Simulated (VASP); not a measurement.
Input of a VASP 6.6.1 run:

The input INCAR:

```
SYSTEM = FeO
PREC = Accurate
ENCUT = 520
EDIFF = 1E-6
ISMEAR = -1
SIGMA = 0.08
LREAL = .FALSE.
LASPH = .TRUE.
NELM = 150
ALGO = Normal
ISIF = 2
LWAVE = .FALSE.
LCHARG = .FALSE.
ISPIN = 2
MAGMOM = 3 0
LORBIT = 11
LMAXMIX = 4
GGA = PE
NBANDS = 18
```

KPOINTS

```
Automatic mesh
0
G
  16 16 16
  0 0 0
```

POSCAR

```
FeO
1.0
    0.0000000000      2.1972213810      2.1972213810
    2.1972213810      0.0000000000      2.1972213810
    2.1972213810      2.1972213810      0.0000000000
Fe O
1 1
Direct
    0.0000000000      0.0000000000      0.0000000000
    0.5000000000      0.5000000000      0.5000000000
```

Potentials or basis: VASP PAW PBE potentials, release 64 (Fe, O).

Run with:

```sh
$ cat potpaw_PBE.64/Fe/POTCAR potpaw_PBE.64/O/POTCAR > POTCAR
$ mpirun -np 1 vasp_std > vasp.out
```

(1) Predict the pressure.

(2) Predict the net moment.

Results:

(1) -9.4 GPa.

(2) 4.00 μB per cell.

Caveat: the cell stands under tension; a cell with one magnetic atom can't hold antiferromagnetic order, which such compounds often take.

Run time: the PBE single point behind this (2 atoms in its input) took 96 s of wall time on one MPI rank of Intel Xeon Platinum 8375C (Ice Lake). The host was shared, so the time is rough.
